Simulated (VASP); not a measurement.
**GaSb: relaxation of the atoms with PBE+D3(BJ)**

GaSb, a slab with vacuum:

```
Ga Sb
1.0
     4.34917    0.00000    0.00000
    -2.17458    3.76649    0.00000
     0.00000    0.00000   18.91029
Ga Sb
2 2
Cartesian
  0.0000 2.5110 5.4763
  1.6913 2.9295 8.6858
  2.1746 1.2555 4.5000
  -0.4832 4.1850 7.6738
```

This cell differs from its parent crystal: layers slid over each other.

* Program: VASP 6.6.1
* Task: relaxation of the atoms
* Functional: PBE
* Dispersion: D3(BJ)
* Potentials or basis: VASP PAW PBE potentials, release 64 (Ga_d, Sb)
* Cutoff: 450 eV
* k mesh: 6 × 6 × 1
* Occupations: gaussian, width 0.05 eV
* Spin: no spin polarisation
* Dipole correction: yes
* Atoms held fixed (from 0): [2]
* Further INCAR settings: ALGO = Normal; EDIFF = 1e-07; NELMDL = -8; IBRION = 2; EDIFFG = -0.003; NSW = 40
* Atoms held along some axes (from 0): atom 0 along a and b; atom 1 along a and b; atom 3 along a and b

```json
{
  "Energy gained by relaxing": "1.0 meV/atom",
  "Ionic steps": "9",
  "Band gap on the k mesh": "zero (bands 18 and 19 overlap by 0.12 eV)",
  "Dispersion energy per atom": "-0.234 eV"
}
```

The path:
```tsv
step	energy change (eV)	largest force on free atoms (eV/Å)	pressure (GPa)
1	0.0000	0.1231	-0.05
2	-0.0014	0.0992	-0.06
3	-0.0038	0.0271	-0.08
4	-0.0040	0.0111	-0.09
5	-0.0040	0.0109	-0.09
6	-0.0040	0.0077	-0.09
7	-0.0040	0.0043	-0.09
8	-0.0040	0.0047	-0.09
9	-0.0040	0.0027	-0.09
```

Final structure:
```cif
data_structure
_symmetry_space_group_name_H-M 'P 1'
_symmetry_Int_Tables_number 1
_cell_length_a 4.3492
_cell_length_b 4.3492
_cell_length_c 18.9103
_cell_angle_alpha 90.000
_cell_angle_beta 90.000
_cell_angle_gamma 120.000
_cell_volume 309.77
loop_
_atom_site_label
_atom_site_type_symbol
_atom_site_fract_x
_atom_site_fract_y
_atom_site_fract_z
_atom_site_occupancy
Ga1 Ga 0.33333 0.66667 0.28821 1
Ga2 Ga 0.77778 0.77778 0.46095 1
Sb1 Sb 0.66667 0.33333 0.23797 1
Sb2 Sb 0.44444 0.11111 0.40470 1
```

Levels at points of the mesh, in eV from the Fermi level:
| k point | band 15 | band 16 | band 17 | band 18 | band 19 | band 20 | band 21 | band 22 |
| --- | --- | --- | --- | --- | --- | --- | --- | --- |
| (0.00, 0.00, 0.00) | -1.20 | -0.67 | -0.48 | -0.23 | 0.59 | 0.93 | 1.82 | 2.91 |
| (0.50, 0.00, 0.00) | -2.95 | -2.29 | -1.49 | -0.66 | -0.12 | 0.53 | 1.98 | 3.43 |
| (0.00, 0.50, 0.00) | -2.53 | -2.21 | -1.98 | -1.24 | 0.78 | 1.18 | 1.77 | 2.55 |
| (0.50, 0.50, 0.00) | -3.00 | -2.04 | -1.79 | -1.04 | 0.42 | 1.08 | 1.96 | 2.58 |

Wall time 11 min on 1 thread of Intel Xeon 8259CL, with other jobs on the host, peak memory 0.43 GiB.

Caveat: the cell differs from its parent crystal (layers slid over each other); spin-orbit coupling is left out, which moves the levels of the heavy elements.
